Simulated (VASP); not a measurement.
# Ni (Im-3m) in VASP: single point with PBEsol

Aim: the single point of Ni with PBEsol.

Everything below comes from runs of VASP 6.6.1. Logs are shortened: lines on timing, memory, paths and dates and some standing lists are left out, and cuts for length are marked.

## 1. The cell of the first run

It takes space group Im-3m (No. 229, cubic). The conventional cell has a = 2.755 Å, b = 2.755 Å, c = 2.755 Å, α = 90.00°, β = 90.00°, γ = 90.00°. Within 3.2 Å of Ni (site symmetry m-3m) lie 14 Ni at 2.39 to 2.76 Å.

## 2. Single point, PBEsol, collinear spin, ferromagnetic start

File INCAR:

```
SYSTEM = Ni
  PREC = Accurate
  ENCUT = 520
  EDIFF = 1E-6
  ISMEAR = 0
  SIGMA = 0.1
  LREAL = .False.
  LASPH = .True.
  NELM = 150
  ALGO = Fast
  ISIF = 2
  LWAVE = .False.
  LCHARG = .False.
  ISPIN = 2
  MAGMOM = 0.63
  LORBIT = 11
  LMAXMIX = 4
  GGA = PS
  NBANDS = 15
```

File KPOINTS:

```
regular mesh
0
Gamma
  22 22 22
  0 0 0
```

File POSCAR:

```
Ni
1.0
   -1.3776309195      1.3776309195      1.3776309195
    1.3776309195     -1.3776309195      1.3776309195
    1.3776309195      1.3776309195     -1.3776309195
Ni
1
Direct
    0.0000000000      0.0000000000      0.0000000000
```

Potentials or basis: VASP PAW PBE potentials, release 64 (Ni).

Command:

```sh
> cat potpaw_PBE.64/Ni/POTCAR > POTCAR
> mpirun -np 1 vasp_std > vasp.out
```

OUTCAR:

```text
SYSTEM = Ni
   PREC = Accurate
   ENCUT = 520
   EDIFF = 1E-6
   ISMEAR = 0
   LREAL = .False.
   LASPH = .True.
   NELM = 150
   ISIF = 2
   ISPIN = 2
   LORBIT = 11
   GGA = PS

 ion  position               nearest neighbor table
   1  0.000  0.000  0.000-

  LATTYP: Found a body centered cubic cell.
 ALAT       =     2.7552618390

  Lattice vectors:

 A1 = (  -1.3776309195,   1.3776309195,   1.3776309195)
 A2 = (   1.3776309195,  -1.3776309195,   1.3776309195)
 A3 = (   1.3776309195,   1.3776309195,  -1.3776309195)

Analysis of symmetry for initial positions (statically):
=====================================================================
 Subroutine PRICEL returns:
 Original cell was already a primitive cell.

 Routine SETGRP: Setting up the symmetry group for a
 body centered cubic supercell.

 Subroutine GETGRP returns: Found 48 space group operations
 (whereof 48 operations were pure point group operations)
 out of a pool of 48 trial point group operations.

The static configuration has the point symmetry O_h .

Analysis of symmetry for dynamics (positions and initial velocities):
=====================================================================
 Subroutine PRICEL returns:
 Original cell was already a primitive cell.

 Routine SETGRP: Setting up the symmetry group for a
 body centered cubic supercell.

 Subroutine GETGRP returns: Found 48 space group operations
 (whereof 48 operations were pure point group operations)
 out of a pool of 48 trial point group operations.

The dynamic configuration has the point symmetry O_h .

Analysis of structural, dynamic, and magnetic symmetry:
=====================================================================
 Subroutine PRICEL returns:
 Original cell was already a primitive cell.

 Routine SETGRP: Setting up the symmetry group for a
 body centered cubic supercell.

 Subroutine GETGRP returns: Found 48 space group operations
 (whereof 48 operations were pure point group operations)
 out of a pool of 48 trial point group operations.

The overall configuration has the point symmetry O_h .

 Subroutine INISYM returns: Found 48 space group operations
 (whereof 48 operations are pure point group operations),
 and found     1 'primitive' translations

----------------------------------------------------------------------------------------

                                     Primitive cell

  volume of cell :      10.4582

  direct lattice vectors                    reciprocal lattice vectors
    -1.377630920  1.377630920  1.377630920     0.000000000  0.362941912  0.362941912
     1.377630920 -1.377630920  1.377630920     0.362941912  0.000000000  0.362941912
     1.377630920  1.377630920 -1.377630920     0.362941912  0.362941912  0.000000000

  length of vectors
     2.386126747  2.386126747  2.386126747     0.513277374  0.513277374  0.513277374

  position of ions in fractional coordinates (direct lattice)
     0.000000000  0.000000000  0.000000000

  ion indices of the primitive-cell ions
   primitive index   ion index
                 1           1

----------------------------------------------------------------------------------------

 KPOINTS: regular mesh

Automatic generation of k-mesh.
 Grid dimensions read from file:
 generate k-points for:   22   22   22

 Generating k-lattice:

  Cartesian coordinates                     Fractional coordinates (reciprocal lattice)
     0.000000000  0.016497360  0.016497360     0.045454545  0.000000000  0.000000000
     0.016497360  0.000000000  0.016497360     0.000000000  0.045454545  0.000000000
     0.016497360  0.016497360  0.000000000     0.000000000  0.000000000  0.045454545

  Length of vectors
     0.023330790  0.023330790  0.023330790

  Shift w.r.t. Gamma in fractional coordinates (k-lattice)
     0.000000000  0.000000000  0.000000000

 Subroutine IBZKPT returns following result:
 ===========================================

 Found    328 irreducible k-points:

 Following reciprocal coordinates:
            Coordinates               Weight
  0.000000  0.000000  0.000000      1.000000
  0.045455  0.000000  0.000000     12.000000
  0.090909  0.000000  0.000000     12.000000
  0.136364  0.000000  0.000000     12.000000
  0.181818  0.000000  0.000000     12.000000
  0.227273  0.000000  0.000000     12.000000
[... 16 lines left out ...]
  0.090909  0.090909  0.000000     24.000000
  0.136364  0.090909  0.000000     48.000000
 [... further k-points ...]
   k-points           NKPTS =    328   k-points in BZ     NKDIM =    328   number of bands    NBANDS=     15
   number of dos      NEDOS =    301   number of ions     NIONS =      1
   total plane-waves  NPLWV =   5832
   dimension x,y,z NGX =    18 NGY =   18 NGZ =   18
   dimension x,y,z NGXF=    36 NGYF=   36 NGZF=   36
   ions per type =               1
   NGX,Y,Z   is equivalent  to a cutoff of  12.54, 12.54, 12.54 a.u.
   NGXF,Y,Z  is equivalent  to a cutoff of  25.08, 25.08, 25.08 a.u.
 SYSTEM =  Ni
   PREC   = accura    normal or accurate (medium, high low for compatibility)
   ISTART =      0    job   : 0-new  1-cont  2-samecut
   ICHARG =      2    charge: 1-file 2-atom 10-const
   ISPIN  =      2    spin polarized calculation?
   LNONCOLLINEAR =      F non collinear calculations
   LSORBIT =      F    spin-orbit coupling
   LASPH  =      T    aspherical Exc in radial PAW
   ENCUT  =  520.0 eV  38.22 Ry    6.18 a.u.   4.44  4.44  4.44*2*pi/ulx,y,z
   NELM   =    150;   NELMIN=  2; NELMDL= -5     # of ELM steps
   EDIFF  = 0.1E-05   stopping-criterion for ELM
   LREAL  =      F    real-space projection
   EDIFFG = 0.1E-04   stopping-criterion for IOM
   NSW    =      0    number of steps for IOM
   IBRION =     -1    ionic relax: 0-MD 1-quasi-New 2-CG
   NFREE  =      0    steps in history (QN), initial steepest desc. (CG)
   ISIF   =      2    stress and relaxation
   ISYM   =      2    0-nonsym 1-usesym 2-fastsym
   POTIM  = 0.5000    time-step for ionic-motion
   TEBEG  =    0.0;   TEEND  =   0.0 temperature during run
   PSTRESS=    0.0 pullay stress
   NELECT =      10.0000    total number of electrons
   NUPDOWN=      -1.0000    fix difference up-down
   EMIN   =  10.00;   EMAX   =-10.00  energy-range for DOS
   EFERMI =   0.00;   METHOD = LEGACY
   ISMEAR =     0;   SIGMA  =   0.10  broadening in eV -4-tet -1-fermi 0-gaus
   EFERMI_NEDOS =   21; number of points for ismear=-14 and -15
   IALGO  =     68    algorithm
   IMIX   =      4    mixing-type and parameters
     AMIX     =   0.40;   BMIX     =  1.00
     AMIX_MAG =   1.60;   BMIX_MAG =  1.00
  volume/ion in A,a.u.               =      10.46        70.58
  Fermi-wavevector in a.u.,A,eV,Ry     =   1.612830  3.047807 35.391759  2.601221
  Thomas-Fermi vector in A             =   2.707997
   LORBIT       =     11    0 simple, 1 ext, 2 COOP (PROOUT), +10 PAW based schemes
   GGA     = PS    functional components
   LHFCALC =     F    Hartree Fock is set to
   AEXX    =    0.0000 exact exchange contribution
   IVDW    =     0    specifies the selected vdW correction
   LEPSILON=     F    determine dielectric tensor
   LRPA    =     F    only Hartree local field effects (RPA)
 spin polarized calculation
 RMM-DIIS sequential band-by-band and
 Gauss-broadening in eV      SIGMA  =   0.10
  energy-cutoff  :      520.00
  volume of cell :       10.46
 maximum number of plane-waves:       321
 NGX is ok and might be reduce to    18
   NGX =  9   NGY =  9   NGZ =  9

 number of electron      10.0000010 magnetization       0.5141428

 Free energy of the ion-electron system (eV)
  ---------------------------------------------------
  ext. energy  EPLUGINS =         0.00000000
  ---------------------------------------------------
  free energy    TOTEN  =        -6.03854755 eV

  energy without entropy =       -6.03146312  energy(sigma->0) =       -6.03500534

 E-fermi :   9.6096     XC(G=0): -13.6663

 val. band max:        9.6081530422   @ k =  -0.4091   0.4091   0.4091
 cond. band min:       9.6110343148   @ k =  -0.3636  -0.4091   0.0909
 fundamental gap:      0.0028812726
 Fermi energy:         9.6096477184

 spin component 1

 k-point     1 :       0.0000    0.0000    0.0000
  band No.  band energies     occupation
      1       0.4165      1.00000
      2       7.2575      1.00000
      3       7.2575      1.00000
      4       7.2575      1.00000
      5       8.7520      1.00000
      6       8.7520      1.00000
      7      36.4679      0.00000
      8      36.4679      0.00000
      9      36.4679      0.00000
     10      41.6296      0.00000
     11      41.6296      0.00000
     12      42.9818      0.00000
     13      42.9818      0.00000
     14      42.9819      0.00000
     15      43.5625      0.00000
[... 397 lines left out ...]
 k-point    24 :       0.1364    0.0909    0.0000
  band No.  band energies     occupation
      1       2.0138      1.00000
      2       6.9674      1.00000
      3       7.0773      1.00000
      4       8.0371      1.00000
      5       8.4838      1.00000
      6       8.8209      1.00000
      7      29.3899      0.00000
      8      31.1937      0.00000
      9      34.9090      0.00000
     10      36.5533      0.00000
     11      39.9467      0.00000
     12      41.1493      0.00000
     13      45.6293      0.00000
     14      46.0898      0.00000
     15      50.6044      0.00000

 [... further k-points ...]

 spin component 2

 k-point     1 :       0.0000    0.0000    0.0000
  band No.  band energies     occupation
      1       0.4236      1.00000
      2       7.8628      1.00000
      3       7.8628      1.00000
      4       7.8628      1.00000
      5       9.2154      1.00000
      6       9.2154      1.00000
      7      36.4060      0.00000
      8      36.4060      0.00000
      9      36.4060      0.00000
     10      41.5935      0.00000
     11      41.5935      0.00000
     12      43.1484      0.00000
     13      43.1484      0.00000
     14      43.1484      0.00000
     15      43.7175      0.00000
[... 397 lines left out ...]
 k-point    24 :       0.1364    0.0909    0.0000
  band No.  band energies     occupation
      1       2.0274      1.00000
      2       7.5489      1.00000
      3       7.6443      1.00000
      4       8.6612      1.00000
      5       8.9510      1.00000
      6       9.2901      1.00000
      7      29.4617      0.00000
      8      31.2564      0.00000
      9      35.0257      0.00000
     10      36.5484      0.00000
     11      39.9932      0.00000
     12      41.2295      0.00000
     13      45.7263      0.00000
     14      46.1061      0.00000
     15      50.7389      0.00000

 [... further k-points ...]
[... 5 lines left out ...]
  --------------------------------------------------------------------------------------
  -------------------------------------------------------------------------------------
  Total        0.0023648      0.0023648      0.0023648     -0.0000000      0.0000000     -0.0000000
  in kB        0.3622740      0.3622740      0.3622740     -0.0000000      0.0000000     -0.0000000
  external PRESSURE =       0.3622740 kB  Pullay stress =       0.0000000 kB

 VOLUME and BASIS-vectors are now :
 -----------------------------------------------------------------------------
  energy-cutoff  :      520.00
  volume of cell :       10.46
      direct lattice vectors                 reciprocal lattice vectors
    -1.377630920  1.377630920  1.377630920     0.000000000  0.362941912  0.362941912
     1.377630920 -1.377630920  1.377630920     0.362941912  0.000000000  0.362941912
     1.377630920  1.377630920 -1.377630920     0.362941912  0.362941912  0.000000000

 POSITION                                       TOTAL-FORCE (eV/Angst)
 -----------------------------------------------------------------------------------
      0.00000      0.00000      0.00000         0.000000      0.000000      0.000000
 -----------------------------------------------------------------------------------
    total drift:                                0.000000      0.000000      0.000000

  FREE ENERGIE OF THE ION-ELECTRON SYSTEM (eV)
  ---------------------------------------------------
  free  energy   TOTEN  =        -6.0385475510 eV

  energy  without entropy=       -6.0314631211  energy(sigma->0) =       -6.03500534

 total charge

# of ion       s       p       d       tot
------------------------------------------
    1        0.511   0.529   8.351   9.391

 magnetization (x)

# of ion       s       p       d       tot
------------------------------------------
    1       -0.004  -0.015   0.537   0.518
```

Run time: 57 s. Hardware: 1 thread of Intel Xeon Platinum 8488C (Sapphire Rapids), shared host; peak memory 0.19 GiB.

What came out:

```
Free energy                                           : -6.0385 eV
Pressure                                              : 0.0 GPa
Net moment                                            : 0.51 μB per cell
Site moments                                          : Ni +0.52 μB
Valence electrons inside the program's atomic spheres : Ni 9.39
```

Levels at points of the mesh, in eV from the Fermi level:
Spin up:
| k point | band 2 | band 3 | band 4 | band 5 | band 6 | band 7 | band 8 | band 9 |
| --- | --- | --- | --- | --- | --- | --- | --- | --- |
| (0.00, 0.00, 0.00) | -2.35 | -2.35 | -2.35 | -0.86 | -0.86 | 26.86 | 26.86 | 26.86 |
| (0.50, 0.00, 0.00) | -3.33 | -0.94 | -0.69 | 0.04 | 0.20 | 6.80 | 19.45 | 20.59 |
| (0.50, 0.50, 0.50) | -4.38 | -0.20 | -0.20 | -0.20 | 9.99 | 9.99 | 9.99 | 16.07 |
Spin down:
| k point | band 1 | band 2 | band 3 | band 4 | band 5 | band 6 | band 7 | band 8 | band 9 | band 10 |
| --- | --- | --- | --- | --- | --- | --- | --- | --- | --- | --- |
| (0.00, 0.00, 0.00) | -9.19 | -1.75 | -1.75 | -1.75 | -0.39 | -0.39 | 26.80 | 26.80 | 26.80 | 31.98 |
| (0.50, 0.00, 0.00) | -4.48 | -2.78 | -0.42 | -0.22 | 0.19 | 0.73 | 7.13 | 19.41 | 20.69 | 24.50 |
| (0.50, 0.50, 0.50) | -4.07 | -4.07 | 0.49 | 0.49 | 0.49 | 10.04 | 10.04 | 10.04 | 16.20 | 16.20 |

Caveat: the PAW data sets were made with another functional, which shifts forces and pressure a little.
